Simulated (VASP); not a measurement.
# PtSe2 (P6/mmm) in VASP: single point with PBE

Aim: the single point of PtSe2 with PBE.

All numbers are computed with VASP 6.6.1; they aren't measurements. Logs are shortened: lines on timing, memory, paths and dates and some standing lists are left out, and cuts for length are marked.

### 1 The cell of the first run

Symmetry: P6/mmm, No. 191, hexagonal system. Conventional cell: a = 4.775 Å, b = 4.775 Å, c = 2.838 Å, α = 90.00°, β = 90.00°, γ = 120.00°. Pt (site symmetry 6/mmm) has 2 Pt at 2.84 Å and 12 Se at 3.10 Å within 3.7 Å. Se (site symmetry -6m2) has 5 Se at 2.76 to 2.84 Å and 6 Pt at 3.10 Å within 3.6 Å.

### 2 Single point, PBE

File INCAR:

```
SYSTEM = PtSe2
PREC = Accurate ; ENCUT = 500
EDIFF = 1E-6 ; ISMEAR = 0
SIGMA = 0.1 ; LREAL = .False.
LASPH = .True. ; NELM = 120
ALGO = Normal ; ISIF = 2
LWAVE = .False. ; LCHARG = .False.
GGA = PE ; NBANDS = 18
GGA_COMPAT = .False.
```

File KPOINTS:

```
regular mesh
0
Gamma
  6 6 6
  0 0 0
```

File POSCAR:

```
PtSe2
1.0
    4.7745512203      0.0000000000      0.0000000000
   -2.3872756101      4.1348826484      0.0000000000
    0.0000000000      0.0000000000      2.8380403581
Pt Se
1 2
Direct
    0.0000000000      0.0000000000      0.0000000000
    0.3333333333      0.6666666667      0.5000000000
    0.6666666667      0.3333333333      0.5000000000
```

Potentials or basis: VASP PAW PBE potentials, release 64 (Pt, Se).

Run with:

```sh
$ cat potpaw_PBE.64/Pt/POTCAR potpaw_PBE.64/Se/POTCAR > POTCAR
$ mpirun -np 1 vasp_std > vasp.out
```

OUTCAR:

```text
SYSTEM = PtSe2
   PREC = Accurate
   ENCUT = 500
   EDIFF = 1E-6
   ISMEAR = 0
   LREAL = .False.
   LASPH = .True.
   NELM = 120
   ISIF = 2
   GGA = PE

 ion  position               nearest neighbor table
   1  0.000  0.000  0.000-   2 3.10   3 3.10   2 3.10   3 3.10   2 3.10   2 3.10   3 3.10   3 3.10
                             3 3.10   3 3.10   2 3.10   2 3.10
   2  0.333  0.667  0.500-   3 2.76   3 2.76   3 2.76   1 3.10   1 3.10   1 3.10   1 3.10   1 3.10
                             1 3.10
   3  0.667  0.333  0.500-   2 2.76   2 2.76   2 2.76   1 3.10   1 3.10   1 3.10   1 3.10   1 3.10
                             1 3.10

  LATTYP: Found a hexagonal cell.
 ALAT       =     4.7745512203
 C/A-ratio  =     0.5944098675

  Lattice vectors:

 A1 = (   4.7745512203,   0.0000000000,   0.0000000000)
 A2 = (  -2.3872756101,   4.1348826484,   0.0000000000)
 A3 = (   0.0000000000,   0.0000000000,   2.8380403581)

Analysis of symmetry for initial positions (statically):
=====================================================================
 Subroutine PRICEL returns:
 Original cell was already a primitive cell.

 Routine SETGRP: Setting up the symmetry group for a
 hexagonal supercell.

 Subroutine GETGRP returns: Found 24 space group operations
 (whereof 24 operations were pure point group operations)
 out of a pool of 24 trial point group operations.

The static configuration has the point symmetry D_6h.

Analysis of symmetry for dynamics (positions and initial velocities):
=====================================================================
 Subroutine PRICEL returns:
 Original cell was already a primitive cell.

 Routine SETGRP: Setting up the symmetry group for a
 hexagonal supercell.

 Subroutine GETGRP returns: Found 24 space group operations
 (whereof 24 operations were pure point group operations)
 out of a pool of 24 trial point group operations.

The dynamic configuration has the point symmetry D_6h.

 Subroutine INISYM returns: Found 24 space group operations
 (whereof 24 operations are pure point group operations),
 and found     1 'primitive' translations

----------------------------------------------------------------------------------------

                                     Primitive cell

  volume of cell :      56.0292

  direct lattice vectors                    reciprocal lattice vectors
     4.774551220  0.000000000  0.000000000     0.209443768  0.120922416  0.000000000
    -2.387275610  4.134882648  0.000000000     0.000000000  0.241844832  0.000000000
     0.000000000  0.000000000  2.838040358     0.000000000  0.000000000  0.352355807

  length of vectors
     4.774551220  4.774551220  2.838040358     0.241844832  0.241844832  0.352355807

  position of ions in fractional coordinates (direct lattice)
     0.000000000  0.000000000  0.000000000
     0.333333333  0.666666667  0.500000000
     0.666666667  0.333333333  0.500000000

  ion indices of the primitive-cell ions
   primitive index   ion index
                 1           1
                 2           2
                 3           3

----------------------------------------------------------------------------------------

 KPOINTS: regular mesh

Automatic generation of k-mesh.
 Grid dimensions read from file:
 generate k-points for:    6    6    6

 Generating k-lattice:

  Cartesian coordinates                     Fractional coordinates (reciprocal lattice)
     0.034907295  0.020153736  0.000000000     0.166666667  0.000000000  0.000000000
     0.000000000  0.040307472  0.000000000     0.000000000  0.166666667  0.000000000
     0.000000000  0.000000000  0.058725968     0.000000000  0.000000000  0.166666667

  Length of vectors
     0.040307472  0.040307472  0.058725968

  Shift w.r.t. Gamma in fractional coordinates (k-lattice)
     0.000000000  0.000000000  0.000000000

 Subroutine IBZKPT returns following result:
 ===========================================

 Found     28 irreducible k-points:

 Following reciprocal coordinates:
            Coordinates               Weight
  0.000000  0.000000  0.000000      1.000000
  0.166667 -0.000000  0.000000      6.000000
  0.333333 -0.000000  0.000000      6.000000
  0.500000  0.000000  0.000000      3.000000
  0.166667  0.166667  0.000000      6.000000
  0.333333  0.166667  0.000000     12.000000
[... 16 lines left out ...]
  0.166667 -0.000000  0.500000      6.000000
  0.333333 -0.000000  0.500000      6.000000
 [... further k-points ...]
   k-points           NKPTS =     28   k-points in BZ     NKDIM =     28   number of bands    NBANDS=     18
   number of dos      NEDOS =    301   number of ions     NIONS =      3
   total plane-waves  NPLWV =  31104
   dimension x,y,z NGX =    36 NGY =   36 NGZ =   24
   dimension x,y,z NGXF=    72 NGYF=   72 NGZF=   48
   ions per type =               1   2
   NGX,Y,Z   is equivalent  to a cutoff of  12.53, 12.53, 14.06 a.u.
   NGXF,Y,Z  is equivalent  to a cutoff of  25.07, 25.07, 28.12 a.u.
 SYSTEM =  PtSe2
   PREC   = accura    normal or accurate (medium, high low for compatibility)
   ISTART =      0    job   : 0-new  1-cont  2-samecut
   ICHARG =      2    charge: 1-file 2-atom 10-const
   ISPIN  =      1    spin polarized calculation?
   LNONCOLLINEAR =      F non collinear calculations
   LSORBIT =      F    spin-orbit coupling
   LASPH  =      T    aspherical Exc in radial PAW
   ENCUT  =  500.0 eV  36.75 Ry    6.06 a.u.   8.71  8.71  5.17*2*pi/ulx,y,z
   NELM   =    120;   NELMIN=  2; NELMDL= -5     # of ELM steps
   EDIFF  = 0.1E-05   stopping-criterion for ELM
   LREAL  =      F    real-space projection
   EDIFFG = 0.1E-04   stopping-criterion for IOM
   NSW    =      0    number of steps for IOM
   IBRION =     -1    ionic relax: 0-MD 1-quasi-New 2-CG
   NFREE  =      0    steps in history (QN), initial steepest desc. (CG)
   ISIF   =      2    stress and relaxation
   ISYM   =      2    0-nonsym 1-usesym 2-fastsym
   POTIM  = 0.5000    time-step for ionic-motion
   TEBEG  =    0.0;   TEEND  =   0.0 temperature during run
   PSTRESS=    0.0 pullay stress
   NELECT =      22.0000    total number of electrons
   NUPDOWN=      -1.0000    fix difference up-down
   EMIN   =  10.00;   EMAX   =-10.00  energy-range for DOS
   EFERMI =   0.00;   METHOD = LEGACY
   ISMEAR =     0;   SIGMA  =   0.10  broadening in eV -4-tet -1-fermi 0-gaus
   EFERMI_NEDOS =   21; number of points for ismear=-14 and -15
   IALGO  =     38    algorithm
   IMIX   =      4    mixing-type and parameters
     AMIX     =   0.40;   BMIX     =  1.00
     AMIX_MAG =   1.60;   BMIX_MAG =  1.00
  volume/ion in A,a.u.               =      18.68       126.03
  Fermi-wavevector in a.u.,A,eV,Ry     =   1.198793  2.265391 19.553004  1.437105
  Thomas-Fermi vector in A             =   2.334673
   LORBIT       =      0    0 simple, 1 ext, 2 COOP (PROOUT), +10 PAW based schemes
   GGA     = PE    functional components
   LHFCALC =     F    Hartree Fock is set to
   AEXX    =    0.0000 exact exchange contribution
   IVDW    =     0    specifies the selected vdW correction
   LEPSILON=     F    determine dielectric tensor
   LRPA    =     F    only Hartree local field effects (RPA)
 non-spin polarized calculation
 Gauss-broadening in eV      SIGMA  =   0.10
  energy-cutoff  :      500.00
  volume of cell :       56.03
 maximum number of plane-waves:      1450
 NGX is ok and might be reduce to    36

 number of electron      22.0000001 magnetization

 Free energy of the ion-electron system (eV)
  ---------------------------------------------------
  ext. energy  EPLUGINS =         0.00000000
  ---------------------------------------------------
  free energy    TOTEN  =       -11.19858333 eV

  energy without entropy =      -11.17512910  energy(sigma->0) =      -11.18685621

 E-fermi :   7.2034     XC(G=0): -11.3847

 val. band max:        7.1980659014   @ k =   0.3333  -0.0000   0.3333
 cond. band min:       7.2098217791   @ k =   0.3333  -0.0000   0.5000
 fundamental gap:      0.0117558777
 Fermi energy:         7.2034200924

 k-point     1 :       0.0000    0.0000    0.0000
  band No.  band energies     occupation
      1      -9.1944      2.00000
      2      -5.3470      2.00000
      3       0.7507      2.00000
      4       0.7507      2.00000
      5       2.7975      2.00000
      6       4.6952      2.00000
[... 10 lines left out ...]
     17      16.2928      0.00000
     18      19.6567      0.00000

 k-point     2 :       0.1667   -0.0000    0.0000
  band No.  band energies     occupation
      1      -9.0224      2.00000
      2      -5.7372      2.00000
      3       0.7143      2.00000
      4       1.1716      2.00000
      5       2.5267      2.00000
      6       4.1073      2.00000
[... 10 lines left out ...]
     17      15.5239      0.00000
     18      19.1125      0.00000

 k-point     3 :       0.3333   -0.0000    0.0000
  band No.  band energies     occupation
      1      -8.5536      2.00000
      2      -6.5521      2.00000
      3       0.6440      2.00000
      4       0.8639      2.00000
      5       3.2209      2.00000
      6       4.2297      2.00000
[... 10 lines left out ...]
     17      15.5310      0.00000
     18      18.1149      0.00000

 k-point     4 :       0.5000    0.0000    0.0000
  band No.  band energies     occupation
      1      -8.1295      2.00000
      2      -7.1187      2.00000
      3       0.5182      2.00000
      4       0.6101      2.00000
      5       3.5038      2.00000
      6       4.1803      2.00000
[... 375 lines left out ...]
      4       3.1282      2.00000
      5       3.1282      2.00000
      6       3.2298      2.00000
[... 10 lines left out ...]
     17      13.0931      0.00000
     18      13.6725      0.00000

 k-point    23 :       0.1667   -0.0000    0.5000
  band No.  band energies     occupation
      1      -6.8772      2.00000
      2      -3.6519      2.00000
      3      -0.4086      2.00000
      4       2.2658      2.00000
      5       2.6243      2.00000
      6       2.7086      2.00000
[... 10 lines left out ...]
     17      13.4733      0.00000
     18      15.3632      0.00000

 k-point    24 :       0.3333   -0.0000    0.5000
  band No.  band energies     occupation
      1      -6.4980      2.00000
      2      -4.4523      2.00000
      3       0.1727      2.00000
      4       1.6880      2.00000
      5       1.8825      2.00000
      6       3.0070      2.00000
[... 10 lines left out ...]
     17      14.3892      0.00000
     18      17.5481      0.00000

 [... further k-points ...]

------------------------ aborting loop because EDIFF is reached ----------------------------------------

  FORCE on cell =-STRESS in cart. coord.  units (eV):
  Direction    XX          YY          ZZ          XY          YZ          ZX
  --------------------------------------------------------------------------------------
  -------------------------------------------------------------------------------------
  Total       -0.0408768     -0.0408768     -0.0241029     -0.0000000      0.0000000      0.0000000
  in kB       -1.1688896     -1.1688896     -0.6892327     -0.0000000      0.0000000      0.0000000
  external PRESSURE =      -1.0090040 kB  Pullay stress =       0.0000000 kB

 VOLUME and BASIS-vectors are now :
 -----------------------------------------------------------------------------
  energy-cutoff  :      500.00
  volume of cell :       56.03
      direct lattice vectors                 reciprocal lattice vectors
     4.774551220  0.000000000  0.000000000     0.209443768  0.120922416  0.000000000
    -2.387275610  4.134882648  0.000000000     0.000000000  0.241844832  0.000000000
     0.000000000  0.000000000  2.838040358     0.000000000  0.000000000  0.352355807

 POSITION                                       TOTAL-FORCE (eV/Angst)
 -----------------------------------------------------------------------------------
      0.00000      0.00000      0.00000        -0.000000      0.000000     -0.000000
     -0.00000      2.75659      1.41902         0.000000     -0.000000      0.000000
      2.38728      1.37829      1.41902        -0.000000      0.000000     -0.000000
 -----------------------------------------------------------------------------------
    total drift:                               -0.000000     -0.000000     -0.000000

  FREE ENERGIE OF THE ION-ELECTRON SYSTEM (eV)
  ---------------------------------------------------
  free  energy   TOTEN  =       -11.1985833261 eV

  energy  without entropy=      -11.1751290952  energy(sigma->0) =      -11.18685621
```

Run time: 19 s. Hardware: 1 thread of Intel Xeon 8481C, shared host; peak memory 0.19 GiB.

What came out:

```yaml
Free_energy: -11.1986 eV
Pressure: -0.1 GPa
Band_gap_on_the_k_mesh: zero (bands 11 and 12 overlap by 2.52 eV)
```

Levels at points of the mesh, in eV from the Fermi level:
```tsv
k point	band 7	band 8	band 9	band 10	band 11	band 12	band 13	band 14	band 15	band 16
(0.00, 0.00, 0.00)	-2.51	-0.90	-0.90	-0.55	-0.55	-0.48	0.94	3.47	7.97	9.09
(0.50, 0.00, 0.00)	-1.79	-1.22	-1.13	-0.92	1.79	2.04	2.25	2.46	5.35	7.38
(0.00, 0.00, 0.50)	-3.97	-3.94	-2.25	-2.25	0.15	2.16	2.16	3.78	5.50	5.89
(0.50, 0.00, 0.50)	-2.71	-1.83	-1.81	-1.26	-0.55	1.05	1.81	2.91	3.17	4.89
```

Caveat: the k points lie up to 0.37 Å⁻¹ apart, too coarse for converged energies and pressures of a metal; spin-orbit coupling is left out, which moves the levels of the heavy elements.
